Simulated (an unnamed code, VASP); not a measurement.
**Os in VASP and in the unnamed code**

Contents of INCAR:

```
SYSTEM = Os
ALGO = Normal
EDIFF = 1E-6
ENCUT = 520
GGA = CA
ISIF = 2
ISMEAR = -1
LASPH = .TRUE.
LCHARG = .FALSE.
LREAL = .FALSE.
LWAVE = .FALSE.
NBANDS = 15
NELM = 80
PREC = Accurate
SIGMA = 0.1
```

File KPOINTS:

```
k-points
0
G
  6 6 4
  0 0 0
```

Contents of POSCAR:

```
Os
1.0
    2.7175247593      0.0000000000      0.0000000000
   -1.3587623796      2.3534454770      0.0000000000
    0.0000000000      0.0000000000      4.2844606214
Os
2
Direct
    0.3333333333      0.6666666667      0.2500000000
    0.6666666667      0.3333333333      0.7500000000
```

Input for the unnamed code:

```yaml
crystal:
  lattice:
    - [2.7175247593, 0.0, 0.0]
    - [-1.3587623796, 2.353445477, 0.0]
    - [0.0, 0.0, 4.2844606214]
  atoms:
    - { symbol: Os, position: [0.3333333333, 0.6666666667, 0.25] }
    - { symbol: Os, position: [0.6666666667, 0.3333333333, 0.75] }
hamiltonian:
  xc: lda
  pseudopotentials:
    kind: paw
    paw:
      Os: "pseudopotentials/Os.paw"
basis:
  ecutwfc: 420
  fft_grid_basis: typed
kpoints:
  mp_grid: { grid: [6, 6, 4], shift: [0, 0, 0] }
magnetization:
  spin_polarized: false
scf:
  occupations: { method: fermi_dirac, width: 0.1 }
  lower_state_search: "off"
output:
  stress: true
  write_density: true
  write_potential: true
  elf: true
  volumetric_format: npy
```

Alike in both runs: task single point; functional LDA; k mesh 6 × 6 × 4; occupations fermi-dirac, width 0.1 eV; no spin polarisation.

|  | VASP | unnamed code |
| --- | --- | --- |
| version | VASP 6.6.1 | unnamed code |
| potentials or method | VASP PAW LDA potentials, release 64 (Os), cutoff 520 eV | plane waves (420 eV) with PAW, scalar-relativistic |
| valence electrons in the cell | 16 | 32 |

VASP gave:

- pressure (GPa): 2.0
- traceless stress, the component that is largest in VASP (GPa): -3.27

Problem. What did the unnamed code give for the same quantities?

Solution. Pressure (GPa): 1.0; traceless stress, the component that is largest in VASP (GPa): -3.11.

LDA's correlation is that of Perdew and Zunger in VASP and of Perdew and Wang (1992) in the unnamed code. VASP's potentials hold 16 valence electrons a cell and the unnamed code's 32, so a difference there can come from the potentials and not from the codes.

The k mesh is coarse, so the values compare programs but aren't converged. Spin-orbit coupling is off throughout.

Run times:

- unnamed code: 0.62 s of wall time on 2 threads of an Arm Neoverse V2, started by `dft run input.yaml --threads 2 --pin off --max-ram 5120MiB --backend cpu --events-out ev --progress --plain --runs-dir out`.

Each run was timed once on a host shared with other jobs, which can slow it. A time includes anything else that the run computed. The unnamed code was a development build. These times show the scale of the cost.
